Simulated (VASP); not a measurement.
Here is a VASP 6.6.1 calculation.

The input INCAR:

```
SYSTEM = EuO
PREC = Accurate ; ENCUT = 520
EDIFF = 1E-8 ; ISMEAR = -1
SIGMA = 0.05 ; LREAL = .FALSE.
LASPH = .TRUE. ; NELM = 200
ALGO = Normal ; ISIF = 2
LWAVE = .FALSE. ; LCHARG = .FALSE.
ISPIN = 2 ; MAGMOM = 7 0
LORBIT = 11 ; LMAXMIX = 6
GGA = PE ; LEFG = .TRUE.
NBANDS = 22 ; GGA_COMPAT = .FALSE.
```

Contents of KPOINTS:

```
Automatic mesh
0
G
  14 14 14
  0 0 0
```

POSCAR

```
EuO
1.0
    0.0000000000      2.5303827896      2.5303827896
    2.5303827896      0.0000000000      2.5303827896
    2.5303827896      2.5303827896      0.0000000000
Eu O
1 1
Direct
    0.0000000000      0.0000000000      0.0000000000
    0.5000000000      0.5000000000      0.5000000000
```

Potentials or basis: VASP PAW PBE potentials, release 64 (Eu, O).

Launch:

```bash
$ cat potpaw_PBE.64/Eu/POTCAR potpaw_PBE.64/O/POTCAR > POTCAR
$ mpirun -np 1 vasp_std > vasp.out
```

**Question.** Estimate the net moment.

**Answer.** 6.94 μB per cell.

**Question.** Predict the pressure.

**Answer.** -0.3 GPa.

Caveat: a cell with one magnetic atom can't hold antiferromagnetic order, which such compounds often take. The state reached can hang on the start; a lower one may exist.

Cost: a run of the VASP calculation behind this (2 atoms in its input) took 6 min on one MPI rank of Intel Xeon Platinum 8259CL (Skylake/Cascade Lake). The host was shared with other jobs, which can slow a run.
